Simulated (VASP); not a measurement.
# Fe (Pm-3m) in VASP: notebook

Runs on Fe. Level: r2SCAN. Tasks: single point.

All numbers are computed with VASP 6.6.1; they aren't measurements. Logs are shortened: lines on timing, memory, paths and dates and some standing lists are left out, and cuts for length are marked.

### 1 The cell of the first run

The structure is cubic, space group Pm-3m (No. 221). Conventional cell: a = 2.178 Å, b = 2.178 Å, c = 2.178 Å, α = 90.00°, β = 90.00°, γ = 90.00°. Within 2.9 Å of Fe (site symmetry m-3m) lie 6 Fe at 2.18 Å.

### 2 Single point, r2SCAN (volume scaled by 0.92)

Input file POSCAR:

```
Fe
1.0
    2.1777971002      0.0000000000      0.0000000000
    0.0000000000      2.1777971002      0.0000000000
    0.0000000000      0.0000000000      2.1777971002
Fe
1
Direct
    0.0000000000      0.0000000000      0.0000000000
```

Input file INCAR.step1:

```
PREC = Accurate
ENCUT = 520
ISMEAR = -1
SIGMA = 0.1
LREAL = False
LASPH = True
NELM = 80
NBANDS = 10
GGA = PE
ALGO = Normal
EDIFF = 1E-4
LWAVE = True
LCHARG = False
```

Input file INCAR.step2:

```
PREC = Accurate
ENCUT = 520
EDIFF = 1E-6
ISMEAR = -1
SIGMA = 0.1
LREAL = False
LASPH = True
NELM = 80
ALGO = Normal
ISIF = 2
LWAVE = False
LCHARG = False
METAGGA = R2SCAN
LMIXTAU = True
NBANDS = 10
ISTART = 1
```

Input file KPOINTS:

```
Automatic mesh
0
Gamma
  16 16 16
```

Potentials or basis: VASP PAW PBE potentials, release 64 (Fe).

Launch:

```bash
> cat potpaw_PBE.64/Fe/POTCAR > POTCAR
> cp INCAR.step1 INCAR
> mpirun -np 1 vasp_std > vasp.out
> cp INCAR.step2 INCAR
> mpirun -np 1 vasp_std > vasp.out
```

OUTCAR:

```text
PREC = Accurate
   ENCUT = 520
   EDIFF = 1E-6
   ISMEAR = -1
   LREAL = False
   LASPH = True
   NELM = 80
   ISIF = 2
   METAGGA = R2SCAN
   ISTART = 1

 ion  position               nearest neighbor table
   1  0.000  0.000  0.000-

  LATTYP: Found a simple cubic cell.
 ALAT       =     2.1777971002

  Lattice vectors:

 A1 = (   2.1777971002,   0.0000000000,   0.0000000000)
 A2 = (   0.0000000000,   2.1777971002,   0.0000000000)
 A3 = (   0.0000000000,   0.0000000000,   2.1777971002)

Analysis of symmetry for initial positions (statically):
=====================================================================
 Subroutine PRICEL returns:
 Original cell was already a primitive cell.

 Routine SETGRP: Setting up the symmetry group for a
 simple cubic supercell.

 Subroutine GETGRP returns: Found 48 space group operations
 (whereof 48 operations were pure point group operations)
 out of a pool of 48 trial point group operations.

The static configuration has the point symmetry O_h .

Analysis of symmetry for dynamics (positions and initial velocities):
=====================================================================
 Subroutine PRICEL returns:
 Original cell was already a primitive cell.

 Routine SETGRP: Setting up the symmetry group for a
 simple cubic supercell.

 Subroutine GETGRP returns: Found 48 space group operations
 (whereof 48 operations were pure point group operations)
 out of a pool of 48 trial point group operations.

The dynamic configuration has the point symmetry O_h .

 Subroutine INISYM returns: Found 48 space group operations
 (whereof 48 operations are pure point group operations),
 and found     1 'primitive' translations

----------------------------------------------------------------------------------------

                                     Primitive cell

  volume of cell :      10.3289

  direct lattice vectors                    reciprocal lattice vectors
     2.177797100  0.000000000  0.000000000     0.459179599  0.000000000  0.000000000
     0.000000000  2.177797100  0.000000000     0.000000000  0.459179599  0.000000000
     0.000000000  0.000000000  2.177797100     0.000000000  0.000000000  0.459179599

  length of vectors
     2.177797100  2.177797100  2.177797100     0.459179599  0.459179599  0.459179599

  position of ions in fractional coordinates (direct lattice)
[... 74 lines left out ...]
   LASPH  =      T    aspherical Exc in radial PAW
   ENCUT  =  520.0 eV  38.22 Ry    6.18 a.u.   4.05  4.05  4.05*2*pi/ulx,y,z
   NELM   =     80;   NELMIN=  2; NELMDL=  0     # of ELM steps
   EDIFF  = 0.1E-05   stopping-criterion for ELM
   LREAL  =      F    real-space projection
   EDIFFG = 0.1E-04   stopping-criterion for IOM
   NSW    =      0    number of steps for IOM
   IBRION =     -1    ionic relax: 0-MD 1-quasi-New 2-CG
   NFREE  =      0    steps in history (QN), initial steepest desc. (CG)
   ISIF   =      2    stress and relaxation
   ISYM   =      2    0-nonsym 1-usesym 2-fastsym
   POTIM  = 0.5000    time-step for ionic-motion
   TEBEG  =    0.0;   TEEND  =   0.0 temperature during run
   PSTRESS=    0.0 pullay stress
   NELECT =       8.0000    total number of electrons
   NUPDOWN=      -1.0000    fix difference up-down
   EMIN   =  10.00;   EMAX   =-10.00  energy-range for DOS
   EFERMI =   0.00;   METHOD = LEGACY
   ISMEAR =    -1;   SIGMA  =   0.10  broadening in eV -4-tet -1-fermi 0-gaus
   EFERMI_NEDOS =   21; number of points for ismear=-14 and -15
   IALGO  =     38    algorithm
   IMIX   =      4    mixing-type and parameters
     AMIX     =   0.40;   BMIX     =  1.00
     AMIX_MAG =   1.60;   BMIX_MAG =  1.00
  volume/ion in A,a.u.               =      10.33        69.70
  Fermi-wavevector in a.u.,A,eV,Ry     =   1.503445  2.841098 30.753867  2.260345
  Thomas-Fermi vector in A             =   2.614554
   LORBIT       =      0    0 simple, 1 ext, 2 COOP (PROOUT), +10 PAW based schemes
   METAGGA = R2SCAN    functional components
   LHFCALC =     F    Hartree Fock is set to
   AEXX    =    0.0000 exact exchange contribution
   IVDW    =     0    specifies the selected vdW correction
   LEPSILON=     F    determine dielectric tensor
   LRPA    =     F    only Hartree local field effects (RPA)
 non-spin polarized calculation
  energy-cutoff  :      520.00
  volume of cell :       10.33
 maximum number of plane-waves:       292
   NGX =  9   NGY =  9   NGZ =  9

 number of electron       7.9999987 magnetization

 Free energy of the ion-electron system (eV)
  ---------------------------------------------------
  ext. energy  EPLUGINS =         0.00000000
  ---------------------------------------------------
  free energy    TOTEN  =       -12.59504297 eV

  energy without entropy =      -12.53299831  energy(sigma->0) =      -12.56402064

 E-fermi :   7.0693     XC(G=0): -14.7307

 val. band max:        7.0643587007   @ k =   0.2500   0.2500   0.1250
 cond. band min:       7.1009018664   @ k =   0.4375   0.2500   0.1875
 fundamental gap:      0.0365431657
 Fermi energy:         7.0693048382

 k-point     1 :       0.0000    0.0000    0.0000
  band No.  band energies     occupation
      1      -2.3952      2.00000
      2       2.3251      2.00000
      3       2.3251      2.00000
      4       8.2727      0.00001
      5       8.2727      0.00001
      6       8.2727      0.00001
      7      30.6063      0.00000
      8      30.6063      0.00000
      9      30.6063      0.00000
     10      34.7039      0.00000
[... 287 lines left out ...]
 k-point    24 :       0.5000    0.1250    0.0000
  band No.  band energies     occupation
      1       2.9349      2.00000
      2       3.6097      2.00000
      3       3.9753      2.00000
      4       6.3789      1.99799
      5       7.9755      0.00023
      6       8.1754      0.00003
      7      13.9974      0.00000
      8      31.2023      0.00000
      9      36.0868      0.00000
     10      36.5889      0.00000

 [... further k-points ...]
[... 5 lines left out ...]
  --------------------------------------------------------------------------------------
  -------------------------------------------------------------------------------------
  Total        1.5041595      1.5041595      1.5041595      0.0000000      0.0000000      0.0000000
  in kB      233.3201401    233.3201401    233.3201401      0.0000000      0.0000000      0.0000000
  external PRESSURE =     233.3201401 kB  Pullay stress =       0.0000000 kB

 VOLUME and BASIS-vectors are now :
 -----------------------------------------------------------------------------
  energy-cutoff  :      520.00
  volume of cell :       10.33
      direct lattice vectors                 reciprocal lattice vectors
     2.177797100  0.000000000  0.000000000     0.459179599  0.000000000  0.000000000
     0.000000000  2.177797100  0.000000000     0.000000000  0.459179599  0.000000000
     0.000000000  0.000000000  2.177797100     0.000000000  0.000000000  0.459179599

 POSITION                                       TOTAL-FORCE (eV/Angst)
 -----------------------------------------------------------------------------------
      0.00000      0.00000      0.00000         0.000000      0.000000      0.000000
 -----------------------------------------------------------------------------------
    total drift:                                0.000000     -0.000000      0.000000

  FREE ENERGIE OF THE ION-ELECTRON SYSTEM (eV)
  ---------------------------------------------------
  free  energy   TOTEN  =       -12.5950429713 eV

  energy  without entropy=      -12.5329983121  energy(sigma->0) =      -12.56402064
```

OUTCAR.step1:

```text
PREC = Accurate
   ENCUT = 520
   ISMEAR = -1
   LREAL = False
   LASPH = True
   NELM = 80
[... 526 lines left out ...]
 POSITION                                       TOTAL-FORCE (eV/Angst)
 -----------------------------------------------------------------------------------
      0.00000      0.00000      0.00000         0.000000      0.000000      0.000000
 -----------------------------------------------------------------------------------
    total drift:                                0.000000     -0.000000      0.000000

  FREE ENERGIE OF THE ION-ELECTRON SYSTEM (eV)
  ---------------------------------------------------
  free  energy   TOTEN  =        -7.0731442633 eV

  energy  without entropy=       -7.0094109079  energy(sigma->0) =       -7.04127759
```

OSZICAR.step1:

```text
N       E                     dE             d eps       ncg     rms          rms(c)
DAV:   1     0.190379842668E+02    0.19038E+02   -0.44594E+03  3468   0.107E+03
DAV:   2    -0.747175103152E+01   -0.26510E+02   -0.25260E+02  3316   0.135E+02
DAV:   3    -0.797513865574E+01   -0.50339E+00   -0.49955E+00  3802   0.236E+01
DAV:   4    -0.797735014942E+01   -0.22115E-02   -0.22111E-02  3686   0.141E+00
DAV:   5    -0.797736505625E+01   -0.14907E-04   -0.14906E-04  3554   0.111E-01    0.109E+01
DAV:   6    -0.714278070967E+01    0.83458E+00   -0.68045E+00  3588   0.402E+01    0.168E+00
DAV:   7    -0.708690030345E+01    0.55880E-01   -0.29269E-01  3628   0.865E+00    0.132E+00
DAV:   8    -0.707401088105E+01    0.12889E-01   -0.86768E-03  4736   0.668E-01    0.347E-01
DAV:   9    -0.707318597088E+01    0.82491E-03   -0.85598E-04  4178   0.227E-01    0.652E-02
DAV:  10    -0.707314426333E+01    0.41708E-04   -0.17102E-05  1812   0.328E-02
   1 F= -.70731443E+01 E0= -.70412776E+01  d E =-.637334E-01
```

Wall time 11 s (1 thread of Intel Xeon 6975P-C (Granite Rapids), shared host); peak memory 0.12 GiB.

What came out:

| Quantity | Value |
| --- | --- |
| Free energy | -12.5950 eV |
| Pressure | 23.3 GPa |
| Band gap on the k mesh | zero (band 4 reaches 9.58 eV, above the bottom of band 5 at 6.22 eV) |

Levels at points of the mesh, in eV from the Fermi level:
```
           k point  band 1  band 2  band 3  band 4  band 5  band 6  band 7  band 8  band 9
(0.00, 0.00, 0.00)   -9.46   -4.74   -4.74    1.20    1.20    1.20   23.54   23.54   23.54
(0.50, 0.00, 0.00)   -4.53   -3.95   -1.63   -0.75   -0.75    1.38    6.91   26.33   31.06
(0.50, 0.50, 0.00)   -6.03   -3.13   -0.33   -0.33    2.40    6.65    6.65   13.69   17.32
(0.50, 0.50, 0.50)   -4.30   -4.30   -4.30    2.51    2.51   13.72   15.95   15.95   15.95
```

Caveat: the PAW data sets were made with another functional, which shifts forces and pressure a little; the run has no spin polarisation. Spin polarisation is off, so any magnetic state and its effect on volume and gap are missing.

### 3 Single point, r2SCAN (volume scaled by 0.96)

Input file POSCAR:

```
Fe
1.0
    2.2089126913      0.0000000000      0.0000000000
    0.0000000000      2.2089126913      0.0000000000
    0.0000000000      0.0000000000      2.2089126913
Fe
1
Direct
    0.0000000000      0.0000000000      0.0000000000
```

Input file INCAR.step1:

```
PREC = Accurate
ENCUT = 520
ISMEAR = -1
SIGMA = 0.1
LREAL = F
LASPH = T
NELM = 60
NBANDS = 10
GGA = PE
ALGO = Normal
EDIFF = 1E-4
LWAVE = T
LCHARG = F
```

Input file INCAR.step2:

```
PREC = Accurate
ENCUT = 520
EDIFF = 1E-7
ISMEAR = -1
SIGMA = 0.1
LREAL = F
LASPH = T
NELM = 60
ALGO = Normal
ISIF = 2
LWAVE = F
LCHARG = T
METAGGA = R2SCAN
LMIXTAU = T
LELF = T
LVHAR = T
NBANDS = 10
ISTART = 1
```

Input file KPOINTS:

```
regular mesh
0
Gamma
  16 16 16
```

Potentials or basis: VASP PAW PBE potentials, release 64 (Fe).

Launch:

```bash
> cat potpaw_PBE.64/Fe/POTCAR > POTCAR
> cp INCAR.step1 INCAR
> mpirun -np 1 vasp_std > vasp.out
> cp INCAR.step2 INCAR
> mpirun -np 1 vasp_std > vasp.out
```

Run time: 14 s. Hardware: 1 thread of Intel Xeon 6975P-C (Granite Rapids), shared host; peak memory 0.13 GiB.

The run converged. Its results:

```yaml
Free_energy: -12.6422 eV
Pressure: 10.7 GPa
Band_gap_on_the_k_mesh: zero (band 4 reaches 8.93 eV, above the bottom of band 5 at 5.79 eV)
```

Levels at points of the mesh, in eV from the Fermi level:
```tsv
k point	band 1	band 2	band 3	band 4	band 5	band 6	band 7	band 8	band 9
(0.00, 0.00, 0.00)	-9.20	-4.48	-4.48	1.13	1.13	1.13	22.93	22.93	22.93
(0.50, 0.00, 0.00)	-4.37	-3.73	-1.54	-0.69	-0.69	1.30	6.55	25.92	30.33
(0.50, 0.50, 0.00)	-5.66	-2.99	-0.31	-0.31	2.25	6.44	6.44	13.35	16.53
(0.50, 0.50, 0.50)	-4.03	-4.03	-4.03	2.35	2.35	13.68	15.33	15.33	15.33
```

Caveat: the PAW data sets were made with another functional, which shifts forces and pressure a little; the run has no spin polarisation. Spin polarisation is off, so any magnetic state and its effect on volume and gap are missing.

[end of part 1 of 2]
